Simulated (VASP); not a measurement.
# SnO2 in VASP: a series of runs

The runs below take SnO2 through relaxation of shape and atoms at fixed volume, relaxation of cell and atoms, with r2SCAN.

Everything below comes from runs of VASP 6.6.1. Logs are shortened: lines on timing, memory, paths and dates and some standing lists are left out, and cuts for length are marked.

## Step 1: The cell of the first run

The typed cell holds 6 atoms: a = 4.652 Å, b = 4.652 Å, c = 3.149 Å, α = 90.00°, β = 90.00°, γ = 90.00°.

## Step 2: Relaxation of shape and atoms at fixed volume, r2SCAN (11.36 Å³/atom)

POSCAR

```
SnO2
1.0
    4.6522063033      0.0000000000      0.0000000000
    0.0000000000      4.6524025100      0.0000000000
    0.0000000000      0.0000000000      3.1494926800
Sn O
2 4
Direct
    0.5000000000      0.5000000000      0.5000000000
    0.0000000000      0.0000000000      0.0000000000
    0.3054014549      0.3054754442      0.0000000000
    0.8054014549      0.1945245558      0.5000000000
    0.1945985451      0.8054754442      0.5000000000
    0.6945985451      0.6945245558      0.0000000000
```

INCAR.step1

```
ALGO = Normal
EDIFF = 1E-4
ENCUT = 600
GGA = PE
ISMEAR = 0
KPAR = 4
LASPH = T
LCHARG = F
LREAL = F
LWAVE = T
NELM = 80
PREC = Accurate
SIGMA = 0.02
```

INCAR.step2

```
ALGO = Normal
EDIFF = 1E-6
EDIFFG = -0.01
ENCUT = 600
IBRION = 2
ISIF = 4
ISMEAR = 0
ISTART = 1
KPAR = 4
LASPH = T
LCHARG = F
LMIXTAU = T
LREAL = F
LWAVE = F
METAGGA = R2SCAN
NELM = 80
NSW = 50
PREC = Accurate
SIGMA = 0.02
```

KPOINTS

```
k-points
0
Gamma
  6 6 8
```

Potentials or basis: VASP PAW PBE potentials, release 64 (Sn_d, O).

Command:

```bash
$ cat potpaw_PBE.64/Sn_d/POTCAR potpaw_PBE.64/O/POTCAR > POTCAR
$ cp INCAR.step1 INCAR
$ mpirun -np 4 vasp_std > vasp.out
$ cp INCAR.step2 INCAR
$ mpirun -np 4 vasp_std > vasp.out
```

OUTCAR:

```text
EDIFF = 1E-6
   EDIFFG = -0.01
   ENCUT = 600
   IBRION = 2
   ISIF = 4
   ISMEAR = 0
   ISTART = 1
   LASPH = T
   LREAL = F
   METAGGA = R2SCAN
   NELM = 80
   NSW = 50
   PREC = Accurate

 ion  position               nearest neighbor table
   1  0.500  0.500  0.500-   4 2.01   5 2.01   3 2.03   6 2.03   3 2.03   6 2.03   2 3.65   2 3.65
                             2 3.65   2 3.65   2 3.65   2 3.65   2 3.65   2 3.65
   2  0.000  0.000  0.000-   3 2.01   6 2.01   5 2.03   4 2.03   4 2.03   5 2.03   1 3.65   1 3.65
                             1 3.65   1 3.65   1 3.65   1 3.65   1 3.65   1 3.65
   3  0.305  0.305  0.000-   2 2.01   1 2.03   1 2.03
   4  0.805  0.195  0.500-   1 2.01   2 2.03   2 2.03
   5  0.195  0.805  0.500-   1 2.01   2 2.03   2 2.03
   6  0.695  0.695  0.000-   2 2.01   1 2.03   1 2.03

  LATTYP: Found a simple orthorhombic cell.
 ALAT       =     3.1494926800
 B/A-ratio  =     1.4771287874
 C/A-ratio  =     1.4771910853

  Lattice vectors:

 A1 = (   0.0000000000,   0.0000000000,   3.1494926800)
 A2 = (   4.6522063033,   0.0000000000,   0.0000000000)
 A3 = (   0.0000000000,   4.6524025100,   0.0000000000)

Analysis of symmetry for initial positions (statically):
=====================================================================
 Subroutine PRICEL returns:
 Original cell was already a primitive cell.

 Routine SETGRP: Setting up the symmetry group for a
 simple orthorhombic supercell.

 Subroutine GETGRP returns: Found  8 space group operations
 (whereof  4 operations were pure point group operations)
 out of a pool of  8 trial point group operations.

The static configuration has the point symmetry C_2h.
 The point group associated with its full space group is D_2h.

Analysis of symmetry for dynamics (positions and initial velocities):
=====================================================================
 Subroutine PRICEL returns:
 Original cell was already a primitive cell.

 Routine SETGRP: Setting up the symmetry group for a
 simple orthorhombic supercell.

 Subroutine GETGRP returns: Found  8 space group operations
 (whereof  4 operations were pure point group operations)
 out of a pool of  8 trial point group operations.

The dynamic configuration has the point symmetry C_2h.
 The point group associated with its full space group is D_2h.

 Subroutine INISYM returns: Found  8 space group operations
 (whereof  4 operations are pure point group operations),
 and found     1 'primitive' translations

----------------------------------------------------------------------------------------

                                     Primitive cell

  volume of cell :      68.1674

  direct lattice vectors                    reciprocal lattice vectors
     4.652206303  0.000000000  0.000000000     0.214951774  0.000000000  0.000000000
     0.000000000  4.652402510  0.000000000     0.000000000  0.214942709  0.000000000
     0.000000000  0.000000000  3.149492680     0.000000000  0.000000000  0.317511454

  length of vectors
     4.652206303  4.652402510  3.149492680     0.214951774  0.214942709  0.317511454

  position of ions in fractional coordinates (direct lattice)
     0.500000000  0.500000000  0.500000000
     0.000000000  0.000000000  0.000000000
     0.305401455  0.305475444  0.000000000
     0.805401455  0.194524556  0.500000000
     0.194598545  0.805475444  0.500000000
     0.694598545  0.694524556  0.000000000

  ion indices of the primitive-cell ions
   primitive index   ion index
                 1           1
                 2           2
                 3           3
                 4           4
                 5           5
                 6           6

----------------------------------------------------------------------------------------

 KPOINTS: k-points

Automatic generation of k-mesh.
 Grid dimensions read from file:
 generate k-points for:    6    6    8

 Generating k-lattice:

  Cartesian coordinates                     Fractional coordinates (reciprocal lattice)
     0.035825296  0.000000000  0.000000000     0.166666667  0.000000000  0.000000000
     0.000000000  0.035823785  0.000000000     0.000000000  0.166666667  0.000000000
     0.000000000  0.000000000  0.039688932     0.000000000  0.000000000  0.125000000

  Length of vectors
     0.035825296  0.035823785  0.039688932

  Shift w.r.t. Gamma in fractional coordinates (k-lattice)
     0.000000000  0.000000000  0.000000000

 Subroutine IBZKPT returns following result:
 ===========================================

 Found     80 irreducible k-points:

 Following reciprocal coordinates:
            Coordinates               Weight
  0.000000  0.000000  0.000000      1.000000
  0.166667  0.000000  0.000000      2.000000
  0.333333  0.000000  0.000000      2.000000
  0.500000  0.000000  0.000000      1.000000
  0.000000  0.166667  0.000000      2.000000
  0.166667  0.166667  0.000000      4.000000
[... 16 lines left out ...]
  0.333333  0.166667  0.125000      8.000000
  0.500000  0.166667  0.125000      4.000000
 [... further k-points ...]
   k-points           NKPTS =     80   k-points in BZ     NKDIM =     80   number of bands    NBANDS=     31
   number of dos      NEDOS =    301   number of ions     NIONS =      6
   total plane-waves  NPLWV =  44800
   dimension x,y,z NGX =    40 NGY =   40 NGZ =   28
   dimension x,y,z NGXF=    80 NGYF=   80 NGZF=   56
   ions per type =               2   4
   NGX,Y,Z   is equivalent  to a cutoff of  14.29, 14.29, 14.78 a.u.
   NGXF,Y,Z  is equivalent  to a cutoff of  28.59, 28.59, 29.56 a.u.
 SYSTEM =  unknown system
   PREC   = accura    normal or accurate (medium, high low for compatibility)
   ISTART =      1    job   : 0-new  1-cont  2-samecut
   ICHARG =      0    charge: 1-file 2-atom 10-const
   ISPIN  =      1    spin polarized calculation?
   LNONCOLLINEAR =      F non collinear calculations
   LSORBIT =      F    spin-orbit coupling
   LASPH  =      T    aspherical Exc in radial PAW
   ENCUT  =  600.0 eV  44.10 Ry    6.64 a.u.   9.29  9.29  6.29*2*pi/ulx,y,z
   NELM   =     80;   NELMIN=  2; NELMDL=  0     # of ELM steps
   EDIFF  = 0.1E-05   stopping-criterion for ELM
   LREAL  =      F    real-space projection
   EDIFFG = -.1E-01   stopping-criterion for IOM
   NSW    =     50    number of steps for IOM
   IBRION =      2    ionic relax: 0-MD 1-quasi-New 2-CG
   NFREE  =      1    steps in history (QN), initial steepest desc. (CG)
   ISIF   =      4    stress and relaxation
   ISYM   =      2    0-nonsym 1-usesym 2-fastsym
   POTIM  = 0.5000    time-step for ionic-motion
   TEBEG  =    0.0;   TEEND  =   0.0 temperature during run
   PSTRESS=    0.0 pullay stress
   NELECT =      52.0000    total number of electrons
   NUPDOWN=      -1.0000    fix difference up-down
   EMIN   =  10.00;   EMAX   =-10.00  energy-range for DOS
   EFERMI =   0.00;   METHOD = LEGACY
   ISMEAR =     0;   SIGMA  =   0.02  broadening in eV -4-tet -1-fermi 0-gaus
   EFERMI_NEDOS =   21; number of points for ismear=-14 and -15
   IALGO  =     38    algorithm
   IMIX   =      4    mixing-type and parameters
     AMIX     =   0.40;   BMIX     =  1.00
     AMIX_MAG =   1.60;   BMIX_MAG =  1.00
  volume/ion in A,a.u.               =      11.36        76.67
  Fermi-wavevector in a.u.,A,eV,Ry     =   1.495835  2.826718 30.443336  2.237522
  Thomas-Fermi vector in A             =   2.607929
   LORBIT       =      0    0 simple, 1 ext, 2 COOP (PROOUT), +10 PAW based schemes
   METAGGA = R2SCAN    functional components
   LHFCALC =     F    Hartree Fock is set to
   AEXX    =    0.0000 exact exchange contribution
   IVDW    =     0    specifies the selected vdW correction
   LEPSILON=     F    determine dielectric tensor
   LRPA    =     F    only Hartree local field effects (RPA)
 conjugate gradient relaxation of ions
 non-spin polarized calculation
 Gauss-broadening in eV      SIGMA  =   0.02
  energy-cutoff  :      600.00
  volume of cell :       68.17
 maximum number of plane-waves:      2302
 NGX is ok and might be reduce to    40

--------------------------------------- Ionic step        1  -------------------------------------------

 number of electron      51.9999981 magnetization

 Free energy of the ion-electron system (eV)
  ---------------------------------------------------
  ext. energy  EPLUGINS =         0.00000000
  ---------------------------------------------------
  free energy    TOTEN  =       -84.41371723 eV

  energy without entropy =      -84.41371723  energy(sigma->0) =      -84.41371723

------------------------ aborting loop because EDIFF is reached ----------------------------------------

  FORCE on cell =-STRESS in cart. coord.  units (eV):
  Direction    XX          YY          ZZ          XY          YZ          ZX
  --------------------------------------------------------------------------------------
  -------------------------------------------------------------------------------------
  Total        6.5713158      6.5713096      7.6575397      0.0000000      0.0000000      0.0000000
  in kB      154.4493452    154.4491983    179.9794785      0.0000000      0.0000000      0.0000000
  external PRESSURE =     162.9593407 kB  Pullay stress =       0.0000000 kB
[... 145 lines left out ...]
  energy  without entropy=      -84.4169708030  energy(sigma->0) =      -84.41697080

--------------------------------------- Ionic step        5  -------------------------------------------

 number of electron      51.9999982 magnetization

 Free energy of the ion-electron system (eV)
  ---------------------------------------------------
  ext. energy  EPLUGINS =         0.00000000
  ---------------------------------------------------
  free energy    TOTEN  =       -84.41724332 eV

  energy without entropy =      -84.41724332  energy(sigma->0) =      -84.41724332

 E-fermi :   6.4330     XC(G=0): -12.3337

 val. band max:        6.2943683465   @ k =   0.0000   0.0000   0.0000
 cond. band min:       8.8102759418   @ k =   0.0000   0.0000   0.0000
 fundamental gap:      2.5159075953
 Fermi energy:         6.4329800584

 k-point     1 :       0.0000    0.0000    0.0000
  band No.  band energies     occupation
      1     -15.5718      2.00000
      2     -14.5256      2.00000
      3     -14.1380      2.00000
      4     -14.0667      2.00000
      5     -14.0667      2.00000
      6     -14.0396      2.00000
[... 805 lines left out ...]
     30      15.1061      0.00000
     31      18.2827      0.00000

 [... further k-points ...]

------------------------ aborting loop because EDIFF is reached ----------------------------------------

  FORCE on cell =-STRESS in cart. coord.  units (eV):
  Direction    XX          YY          ZZ          XY          YZ          ZX
  --------------------------------------------------------------------------------------
  -------------------------------------------------------------------------------------
  Total        6.7440529      6.7441863      6.7927311     -0.0000000      0.0000000      0.0000000
  in kB      158.5092820    158.5124171    159.6533929     -0.0000000      0.0000000      0.0000000
  external PRESSURE =     158.8916974 kB  Pullay stress =       0.0000000 kB
[... 21 lines left out ...]
  FREE ENERGIE OF THE ION-ELECTRON SYSTEM (eV)
  ---------------------------------------------------
  free  energy   TOTEN  =       -84.4172433240 eV

  energy  without entropy=      -84.4172433240  energy(sigma->0) =      -84.41724332

 reached required accuracy - stopping structural energy minimisation
```

Wall time 6.6 min (4 MPI ranks of Intel Xeon Platinum 8488C (Sapphire Rapids), shared host); peak memory 0.31 GiB.

Results:

- Free energy: -84.4172 eV
- Energy gained by relaxing: 0.6 meV/atom
- Ionic steps: 5
- Pressure after relaxing: 15.9 GPa
- Largest force after relaxing: 0.005 eV/Å
- Band gap on the k mesh: 2.52 eV

Forces on the atoms (eV/Å):
```
Sn   0.000  0.000  0.000
Sn   0.000  0.000  0.000
O    0.004  0.004  0.000
O    0.004 -0.004  0.000
O   -0.004  0.004  0.000
O   -0.004 -0.004  0.000
```

Stress tensor (GPa, compression positive):
```
15.85  0.00  0.00
 0.00 15.85  0.00
 0.00  0.00 15.97
```

The path:
```tsv
step	energy change (eV)	largest force (eV/Å)	pressure (GPa)	volume (Å³)
1	0.0000	0.1307	16.30	68.17
2	-0.0025	0.1222	15.75	68.17
3	-0.0033	0.0416	15.91	68.17
4	-0.0033	0.0380	15.92	68.17
5	-0.0035	0.0053	15.89	68.17
```

Final structure:
```cif
data_structure
_symmetry_space_group_name_H-M 'P 1'
_symmetry_Int_Tables_number 1
_cell_length_a 4.6406
_cell_length_b 4.6408
_cell_length_c 3.1652
_cell_angle_alpha 90.000
_cell_angle_beta 90.000
_cell_angle_gamma 90.000
_cell_volume 68.17
loop_
_atom_site_label
_atom_site_type_symbol
_atom_site_fract_x
_atom_site_fract_y
_atom_site_fract_z
_atom_site_occupancy
Sn1 Sn 0.50000 0.50000 0.50000 1
Sn2 Sn 0.00000 0.00000 0.00000 1
O1 O 0.30499 0.30507 0.00000 1
O2 O 0.80499 0.19493 0.50000 1
O3 O 0.19501 0.80507 0.50000 1
O4 O 0.69501 0.69493 0.00000 1
```

Caveat: the PAW data sets were made with another functional, which shifts forces and pressure a little; spin-orbit coupling is left out, which moves the levels of the heavy elements.

## Step 3: Relaxation of cell and atoms, r2SCAN, target pressure -2 GPa, at which the enthalpy is minimised

This run uses another cell than the first one, of 12.32 Å³/atom.

POSCAR

```
SnO2
1.0
    4.7904965952      0.0000000000      0.0000000000
    0.0000000000      4.7907376537      0.0000000000
    0.0000000000      0.0000000000      3.2213403213
Sn O
2 4
Direct
    0.5000000000      0.5000000000      0.5000000000
    0.0000000000      0.0000000000      0.0000000000
    0.3058623572      0.3059582262      0.0000000000
    0.8058623572      0.1940417738      0.5000000000
    0.1941376428      0.8059582262      0.5000000000
    0.6941376428      0.6940417738      0.0000000000
```

INCAR.step1

```
ALGO = Normal ; EDIFF = 1E-4
ENCUT = 600 ; GGA = PE
ISMEAR = 0 ; KPAR = 4
LASPH = T ; LCHARG = F
LREAL = F ; LWAVE = T
NELM = 100 ; PREC = Accurate
SIGMA = 0.02
```

INCAR.step2

```
ALGO = Normal ; EDIFF = 1E-6
EDIFFG = -0.008 ; ENCUT = 600
IBRION = 2 ; ISIF = 3
ISMEAR = 0 ; ISTART = 1
KPAR = 4 ; LASPH = T
LCHARG = F ; LMIXTAU = T
LREAL = F ; LWAVE = F
METAGGA = R2SCAN ; NELM = 100
NSW = 70 ; PREC = Accurate
PSTRESS = -20.0 ; SIGMA = 0.02
```

KPOINTS is that of step 2.

Potentials or basis: VASP PAW PBE potentials, release 64 (Sn_d, O).

Command:

```bash
$ cat potpaw_PBE.64/Sn_d/POTCAR potpaw_PBE.64/O/POTCAR > POTCAR
$ cp INCAR.step1 INCAR
$ mpirun -np 4 vasp_std > vasp.out
$ cp INCAR.step2 INCAR
$ mpirun -np 4 vasp_std > vasp.out
```

Run time: 14 min. Hardware: 4 MPI ranks of Oxide Virtual Turin-like, shared host; peak memory 0.33 GiB.

The run converged. Its results:

```
Free energy                                                : -84.6446 eV
Relaxed volume                                             : 12.26 Å³/atom
Relaxed cell                                               : a = 4.784 Å, b = 4.784 Å, c = 3.214 Å, α = 90.00°, β = 90.00°, γ = 90.00°
Space group after relaxing (to 0.1 Å)                      : P4_2/mnm (No. 136)
Energy change on relaxing (the run minimises the enthalpy) : -1.1 meV/atom
Ionic steps                                                : 3
Pressure after relaxing                                    : -2.0 GPa
Band gap on the k mesh                                     : 1.63 eV
```

Step by step:
| step | energy change (eV) | largest force (eV/Å) | pressure (GPa) | volume (Å³) |
| --- | --- | --- | --- | --- |
| 1 | 0.0000 | 0.0402 | -3.16 | 73.93 |
| 2 | -0.0102 | 0.0570 | -0.33 | 72.98 |
| 3 | -0.0064 | 0.0015 | -2.02 | 73.54 |

Final structure:
```
Sn O
1.0
     4.78352    0.00000    0.00000
     0.00000    4.78376    0.00000
     0.00000    0.00000    3.21370
Sn O
2 4
Direct
  0.50000 0.50000 0.50000
  0.00000 0.00000 0.00000
  0.30598 0.30607 0.00000
  0.80598 0.19393 0.50000
  0.19402 0.80607 0.50000
  0.69402 0.69393 0.00000
```

Levels at points of the mesh, in eV from the valence-band top:
| k point | band 22 | band 23 | band 24 | band 25 | band 26 | band 27 | band 28 | band 29 | band 30 | band 31 |
| --- | --- | --- | --- | --- | --- | --- | --- | --- | --- | --- |
| (0.00, 0.00, 0.00) | -1.22 | -1.22 | -0.76 | -0.76 | 0.00 | 1.63 | 6.68 | 6.98 | 6.98 | 11.03 |
| (0.50, 0.00, 0.00) | -1.95 | -1.17 | -1.17 | -0.62 | -0.62 | 4.85 | 4.85 | 7.73 | 7.73 | 11.72 |
| (0.00, 0.50, 0.00) | -1.95 | -1.17 | -1.17 | -0.62 | -0.62 | 4.85 | 4.85 | 7.73 | 7.73 | 11.72 |
| (0.50, 0.50, 0.00) | -1.93 | -1.30 | -1.30 | -0.91 | -0.91 | 5.28 | 5.28 | 8.11 | 8.11 | 11.77 |
| (0.00, 0.00, 0.50) | -2.58 | -1.63 | -1.63 | -1.25 | -1.25 | 6.70 | 6.70 | 10.42 | 10.42 | 11.45 |
| (0.50, 0.00, 0.50) | -1.71 | -1.09 | -1.09 | -0.70 | -0.70 | 6.97 | 6.97 | 8.72 | 8.72 | 11.80 |
| (0.00, 0.50, 0.50) | -1.71 | -1.09 | -1.09 | -0.70 | -0.70 | 6.97 | 6.97 | 8.72 | 8.72 | 11.80 |
| (0.50, 0.50, 0.50) | -2.36 | -0.95 | -0.95 | -0.84 | -0.84 | 5.38 | 5.38 | 9.57 | 9.57 | 11.78 |

Caveat: the cell is relaxed towards a set pressure, so the run minimises the enthalpy, not the energy; the PAW data sets were made with another functional, which shifts forces and pressure a little; spin-orbit coupling is left out, which moves the levels of the heavy elements.
